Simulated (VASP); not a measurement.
# Li4F (R-3m) in VASP: notebook

Runs on Li4F. Level: PBE. Tasks: relaxation of cell and atoms, single point.

Program: VASP 6.6.1. These are calculated values, not measurements. Logs are shortened: lines on timing, memory, paths and dates and some standing lists are left out, and cuts for length are marked.

**1. The cell of the first run**

Symmetry: R-3m, No. 166, trigonal system. The conventional cell has a = 4.876 Å, b = 4.876 Å, c = 9.887 Å, α = 90.00°, β = 90.00°, γ = 120.00°. Li (site symmetry 2/m) has 6 Li at 2.17 to 2.44 Å and 2 F at 2.44 Å within 2.9 Å. Within 2.9 Å of Li (site symmetry -3m) lie 6 Li at 2.17 Å. Within 3.2 Å of F (site symmetry -3m) lie 6 Li at 2.44 Å.

**2. Relaxation of cell and atoms, PBE**

INCAR

```
SYSTEM = Li4F
PREC     = Accurate       ! precision mode
ENCUT    = 600            ! plane-wave cutoff, eV
EDIFF    = 1E-6           ! SCF threshold, eV
ISMEAR   = 0              ! smearing method
SIGMA    = 0.1            ! smearing width, eV
LREAL    = .False.        ! projectors in reciprocal space
LASPH    = .True.         ! aspherical terms in the spheres
NELM     = 80             ! most SCF steps
ALGO     = Normal         ! electronic algorithm
ISIF     = 3              ! what is computed and relaxed
LWAVE    = .False.        ! write WAVECAR
LCHARG   = .False.        ! write CHGCAR
GGA      = PE             ! functional
IBRION   = 2              ! ionic algorithm
NSW      = 90             ! ionic steps
EDIFFG   = -0.04          ! ionic threshold
```

KPOINTS

```
Automatic mesh
0
Gamma
  6 6 6
  0 0 0
```

POSCAR

```
Li4F
1.0
    2.4381998300      1.4076953300      3.2955110700
   -2.4381998300      1.4076953300      3.2955110700
    0.0000000000     -2.8153906500      3.2955110700
Li F
4 1
Direct
    0.5000000000      0.5000000000      0.0000000000
    0.0000000000      0.5000000000      0.5000000000
    0.5000000000      0.0000000000      0.5000000000
    0.5000000000      0.5000000000      0.5000000000
    0.0000000000      0.0000000000      0.0000000000
```

Potentials or basis: VASP PAW PBE potentials, release 64 (Li_sv, F).

Command:

```
cat potpaw_PBE.64/Li_sv/POTCAR potpaw_PBE.64/F/POTCAR > POTCAR
mpirun -np 1 vasp_std > vasp.out
```

OUTCAR:

```text
SYSTEM = Li4F
   PREC = Accurate
   ENCUT = 600
   EDIFF = 1E-6
   ISMEAR = 0
   LREAL = .False.
   LASPH = .True.
   NELM = 80
   ISIF = 3
   GGA = PE
   IBRION = 2
   NSW = 90
   EDIFFG = -0.04

 ion  position               nearest neighbor table
   1  0.500  0.500  0.000-   4 2.17   4 2.17   3 2.44   2 2.44   3 2.44   2 2.44
   2  0.000  0.500  0.500-   4 2.17   4 2.17   1 2.44   1 2.44   3 2.44   3 2.44
   3  0.500  0.000  0.500-   4 2.17   4 2.17   1 2.44   1 2.44   2 2.44   2 2.44
   4  0.500  0.500  0.500-   1 2.17   1 2.17   3 2.17   2 2.17   3 2.17   2 2.17
   5  0.000  0.000  0.000-

  LATTYP: Found a trigonal (rhomboedric) cell.
 ALAT       =     4.3343762833
 COS(alpha) =     0.3671287511

  Lattice vectors:

 A1 = (   2.4381998300,   1.4076953300,   3.2955110700)
 A2 = (  -2.4381998300,   1.4076953300,   3.2955110700)
 A3 = (   0.0000000000,  -2.8153906500,   3.2955110700)

Analysis of symmetry for initial positions (statically):
=====================================================================
 Subroutine PRICEL returns:
 Original cell was already a primitive cell.

 Routine SETGRP: Setting up the symmetry group for a
 trigonal (rhombohedral) supercell.

 Subroutine GETGRP returns: Found 12 space group operations
 (whereof 12 operations were pure point group operations)
 out of a pool of 12 trial point group operations.

The static configuration has the point symmetry D_3d.

Analysis of symmetry for dynamics (positions and initial velocities):
=====================================================================
 Subroutine PRICEL returns:
 Original cell was already a primitive cell.

 Routine SETGRP: Setting up the symmetry group for a
 trigonal (rhombohedral) supercell.

 Subroutine GETGRP returns: Found 12 space group operations
 (whereof 12 operations were pure point group operations)
 out of a pool of 12 trial point group operations.

The dynamic configuration has the point symmetry D_3d.

 Subroutine INISYM returns: Found 12 space group operations
 (whereof 12 operations are pure point group operations),
 and found     1 'primitive' translations

----------------------------------------------------------------------------------------

                                     Primitive cell

  volume of cell :      67.8660

  direct lattice vectors                    reciprocal lattice vectors
     2.438199830  1.407695330  3.295511070     0.205069328  0.118396832  0.101147690
    -2.438199830  1.407695330  3.295511070    -0.205069328  0.118396832  0.101147690
     0.000000000 -2.815390650  3.295511070     0.000000000 -0.236793663  0.101147691

  length of vectors
     4.334376283  4.334376283  4.334376279     0.257491930  0.257491930  0.257491931

  position of ions in fractional coordinates (direct lattice)
     0.500000000  0.500000000  0.000000000
     0.000000000  0.500000000  0.500000000
     0.500000000  0.000000000  0.500000000
     0.500000000  0.500000000  0.500000000
     0.000000000  0.000000000  0.000000000

  ion indices of the primitive-cell ions
   primitive index   ion index
                 1           1
                 2           2
                 3           3
                 4           4
                 5           5

----------------------------------------------------------------------------------------

 KPOINTS: Automatic mesh

Automatic generation of k-mesh.
 Grid dimensions read from file:
 generate k-points for:    6    6    6

 Generating k-lattice:

  Cartesian coordinates                     Fractional coordinates (reciprocal lattice)
     0.034178221  0.019732805  0.016857948     0.166666667 -0.000000000  0.000000000
    -0.034178221  0.019732805  0.016857948    -0.000000000  0.166666667  0.000000000
     0.000000000 -0.039465611  0.016857948     0.000000000  0.000000000  0.166666667

  Length of vectors
     0.042915322  0.042915322  0.042915322

  Shift w.r.t. Gamma in fractional coordinates (k-lattice)
     0.000000000  0.000000000  0.000000000

 Subroutine IBZKPT returns following result:
 ===========================================

 Found     32 irreducible k-points:

 Following reciprocal coordinates:
            Coordinates               Weight
  0.000000  0.000000  0.000000      1.000000
  0.166667 -0.000000 -0.000000      6.000000
  0.333333  0.000000  0.000000      6.000000
  0.500000 -0.000000  0.000000      3.000000
  0.166667  0.166667 -0.000000      6.000000
  0.333333  0.166667  0.000000     12.000000
[... 16 lines left out ...]
  0.500000  0.500000  0.166667      6.000000
 -0.333333  0.500000  0.166667     12.000000
 [... further k-points ...]
   k-points           NKPTS =     32   k-points in BZ     NKDIM =     32   number of bands    NBANDS=     13
   number of dos      NEDOS =    301   number of ions     NIONS =      5
   total plane-waves  NPLWV =  46656
   dimension x,y,z NGX =    36 NGY =   36 NGZ =   36
   dimension x,y,z NGXF=    72 NGYF=   72 NGZF=   72
   ions per type =               4   1
   NGX,Y,Z   is equivalent  to a cutoff of  13.81, 13.81, 13.81 a.u.
   NGXF,Y,Z  is equivalent  to a cutoff of  27.62, 27.62, 27.62 a.u.
 SYSTEM =  Li4F
   PREC   = accura    normal or accurate (medium, high low for compatibility)
   ISTART =      0    job   : 0-new  1-cont  2-samecut
   ICHARG =      2    charge: 1-file 2-atom 10-const
   ISPIN  =      1    spin polarized calculation?
   LNONCOLLINEAR =      F non collinear calculations
   LSORBIT =      F    spin-orbit coupling
   LASPH  =      T    aspherical Exc in radial PAW
   ENCUT  =  600.0 eV  44.10 Ry    6.64 a.u.   8.66  8.66  8.66*2*pi/ulx,y,z
   NELM   =     80;   NELMIN=  2; NELMDL= -5     # of ELM steps
   EDIFF  = 0.1E-05   stopping-criterion for ELM
   LREAL  =      F    real-space projection
   EDIFFG = -.4E-01   stopping-criterion for IOM
   NSW    =     90    number of steps for IOM
   IBRION =      2    ionic relax: 0-MD 1-quasi-New 2-CG
   NFREE  =      1    steps in history (QN), initial steepest desc. (CG)
   ISIF   =      3    stress and relaxation
   ISYM   =      2    0-nonsym 1-usesym 2-fastsym
   POTIM  = 0.5000    time-step for ionic-motion
   TEBEG  =    0.0;   TEEND  =   0.0 temperature during run
   PSTRESS=    0.0 pullay stress
   NELECT =      19.0000    total number of electrons
   NUPDOWN=      -1.0000    fix difference up-down
   EMIN   =  10.00;   EMAX   =-10.00  energy-range for DOS
   EFERMI =   0.00;   METHOD = LEGACY
   ISMEAR =     0;   SIGMA  =   0.10  broadening in eV -4-tet -1-fermi 0-gaus
   EFERMI_NEDOS =   21; number of points for ismear=-14 and -15
   IALGO  =     38    algorithm
   IMIX   =      4    mixing-type and parameters
     AMIX     =   0.40;   BMIX     =  1.00
     AMIX_MAG =   1.60;   BMIX_MAG =  1.00
  volume/ion in A,a.u.               =      13.57        91.60
  Fermi-wavevector in a.u.,A,eV,Ry     =   1.070965  2.023831 15.605427  1.146967
  Thomas-Fermi vector in A             =   2.206691
   LORBIT       =      0    0 simple, 1 ext, 2 COOP (PROOUT), +10 PAW based schemes
   GGA     = PE    functional components
   LHFCALC =     F    Hartree Fock is set to
   AEXX    =    0.0000 exact exchange contribution
   IVDW    =     0    specifies the selected vdW correction
   LEPSILON=     F    determine dielectric tensor
   LRPA    =     F    only Hartree local field effects (RPA)
 conjugate gradient relaxation of ions
 non-spin polarized calculation
 Gauss-broadening in eV      SIGMA  =   0.10
  energy-cutoff  :      600.00
  volume of cell :       67.87
 maximum number of plane-waves:      2286
 NGX is ok and might be reduce to    36
   NGX = 17   NGY = 17   NGZ = 17

--------------------------------------- Ionic step        1  -------------------------------------------

 number of electron      19.0000016 magnetization

 Free energy of the ion-electron system (eV)
  ---------------------------------------------------
  ext. energy  EPLUGINS =         0.00000000
  ---------------------------------------------------
  free energy    TOTEN  =        -9.08475698 eV

  energy without entropy =       -9.05824820  energy(sigma->0) =       -9.07150259

------------------------ aborting loop because EDIFF is reached ----------------------------------------

  FORCE on cell =-STRESS in cart. coord.  units (eV):
  Direction    XX          YY          ZZ          XY          YZ          ZX
  --------------------------------------------------------------------------------------
  -------------------------------------------------------------------------------------
  Total        4.4717636      4.4717636      8.5335454      0.0000000      0.0000000      0.0000000
  in kB      105.5692472    105.5692470    201.4596583      0.0000000      0.0000002      0.0000000
  external PRESSURE =     137.5327175 kB  Pullay stress =       0.0000000 kB
[... 180 lines left out ...]
  energy  without entropy=      -10.6115008099  energy(sigma->0) =      -10.62314277

--------------------------------------- Ionic step        6  -------------------------------------------

 number of electron      18.9999946 magnetization

 E-fermi :  -0.0061     XC(G=0):  -6.6554

 val. band max:       -0.0140295271   @ k =   0.5000   0.3333   0.1667
 cond. band min:       0.0062100445   @ k =   0.3333   0.0000   0.0000
 fundamental gap:      0.0202395717
 Fermi energy:        -0.0061169834

 k-point     1 :       0.0000    0.0000    0.0000
  band No.  band energies     occupation
      1     -46.9762      2.00000
      2     -46.9149      2.00000
      3     -46.9074      2.00000
      4     -46.9074      2.00000
      5     -21.8420      2.00000
      6      -3.7886      2.00000
      7      -3.7886      2.00000
      8      -3.2629      2.00000
      9      -2.1989      2.00000
     10       0.3375      0.00000
     11       2.9016      0.00000
     12       2.9016      0.00000
     13       2.9761      0.00000
[... 353 lines left out ...]
 k-point    24 :      -0.3333    0.5000    0.1667
  band No.  band energies     occupation
      1     -46.9578      2.00000
      2     -46.9299      2.00000
      3     -46.9108      2.00000
      4     -46.9074      2.00000
      5     -21.8412      2.00000
      6      -3.8685      2.00000
      7      -3.8353      2.00000
      8      -3.3747      2.00000
      9      -0.4935      2.00000
     10       0.0088      0.83282
     11       0.8234      0.00000
     12       1.4551      0.00000
     13       3.0850      0.00000

 [... further k-points ...]
[... 5 lines left out ...]
  --------------------------------------------------------------------------------------
  -------------------------------------------------------------------------------------
  Total       -0.7455017     -0.7455017      0.4680850      0.0000000      0.0000000      0.0000000
  in kB      -11.3864489    -11.3864488      7.1493147      0.0000000      0.0000000      0.0000000
  external PRESSURE =      -5.2078610 kB  Pullay stress =       0.0000000 kB
[... 63 lines left out ...]
  energy  without entropy=      -10.6633143289  energy(sigma->0) =      -10.67476377

--------------------------------------- Ionic step        8  -------------------------------------------

 number of electron      18.9999968 magnetization

 Free energy of the ion-electron system (eV)
  ---------------------------------------------------
  ext. energy  EPLUGINS =         0.00000000
  ---------------------------------------------------
  free energy    TOTEN  =       -10.69301012 eV

  energy without entropy =      -10.67021227  energy(sigma->0) =      -10.68161120

 E-fermi :   0.1656     XC(G=0):  -6.7614

 val. band max:        0.1500645811   @ k =   0.5000   0.5000   0.1667
 cond. band min:       0.1683233740   @ k =   0.5000   0.3333   0.1667
 fundamental gap:      0.0182587929
 Fermi energy:         0.1656406264

 k-point     1 :       0.0000    0.0000    0.0000
  band No.  band energies     occupation
      1     -46.7978      2.00000
      2     -46.7375      2.00000
      3     -46.7181      2.00000
      4     -46.7181      2.00000
      5     -21.9410      2.00000
      6      -3.9182      2.00000
      7      -3.9182      2.00000
      8      -3.3463      2.00000
      9      -2.0667      2.00000
     10       0.4885      0.00000
     11       2.8716      0.00000
     12       3.2961      0.00000
     13       3.2961      0.00000
[... 353 lines left out ...]
 k-point    24 :      -0.3333    0.5000    0.1667
  band No.  band energies     occupation
      1     -46.7785      2.00000
      2     -46.7482      2.00000
      3     -46.7266      2.00000
      4     -46.7182      2.00000
      5     -21.9410      2.00000
      6      -3.9913      2.00000
      7      -3.9535      2.00000
      8      -3.4484      2.00000
      9      -0.2815      2.00000
     10       0.1740      0.90599
     11       0.9053      0.00000
     12       1.6685      0.00000
     13       3.3122      0.00000

 [... further k-points ...]
[... 5 lines left out ...]
  --------------------------------------------------------------------------------------
  -------------------------------------------------------------------------------------
  Total       -0.0703123     -0.0703123      0.0377050      0.0000000      0.0000000      0.0000000
  in kB       -1.1158692     -1.1158692      0.5983853      0.0000000      0.0000000      0.0000000
  external PRESSURE =      -0.5444510 kB  Pullay stress =       0.0000000 kB
[... 20 lines left out ...]
  FREE ENERGIE OF THE ION-ELECTRON SYSTEM (eV)
  ---------------------------------------------------
  free  energy   TOTEN  =       -10.6930101200 eV

  energy  without entropy=      -10.6702122738  energy(sigma->0) =      -10.68161120

 reached required accuracy - stopping structural energy minimisation
```

Run time: 2.6 min. Hardware: 1 thread of Intel Xeon Platinum 8259CL at 2.50GHz (Skylake/Cascade Lake), shared host; peak memory 0.21 GiB.

Results:

```yaml
Free_energy: -10.6930 eV
Relaxed_volume: 20.19 Å³/atom
Relaxed_cell: a = 5.191 Å, b = 5.191 Å, c = 5.191 Å, α = 60.91°, β = 60.91°, γ = 60.91°
Space_group_after_relaxing_to_0.05_Å: R-3m (No. 166)
Energy_gained_by_relaxing: 321.7 meV/atom
Ionic_steps: 8
Pressure_after_relaxing: -0.1 GPa
```

Step by step:
```csv
step,energy change (eV),largest force (eV/Å),pressure (GPa),volume (Å³)
1,0.0000,0.0000,13.75,67.87
2,-0.8855,0.0000,7.67,79.93
3,-1.5244,0.0000,-1.79,110.69
4,-1.5490,0.0000,-0.10,104.33
5,-1.5500,0.0000,-0.44,105.58
6,-1.5806,0.0000,-0.52,104.90
7,-1.6015,0.0000,-0.75,103.70
8,-1.6083,0.0000,-0.05,100.96
```

Final structure:
```cif
data_structure
_symmetry_space_group_name_H-M 'P 1'
_symmetry_Int_Tables_number 1
_cell_length_a 5.1912
_cell_length_b 5.1912
_cell_length_c 5.1912
_cell_angle_alpha 60.911
_cell_angle_beta 60.911
_cell_angle_gamma 60.911
_cell_volume 100.96
loop_
_atom_site_label
_atom_site_type_symbol
_atom_site_fract_x
_atom_site_fract_y
_atom_site_fract_z
_atom_site_occupancy
Li1 Li 0.50000 0.50000 0.00000 1
Li2 Li 0.00000 0.50000 0.50000 1
Li3 Li 0.50000 0.00000 0.50000 1
Li4 Li 0.50000 0.50000 0.50000 1
F1 F 0.00000 0.00000 0.00000 1
```

Caveat: the cutoff is under 1.25 times the usual one of these potentials, so pressure, stress and relaxed cells hold a basis-set (Pulay) error; the volume moved by over 15 % at a fixed basis, so the end points are rough; an odd number of electrons without spin polarisation forces a metal; a magnetic or distorted state may lie lower.

(Continued in part 2 of 2.)
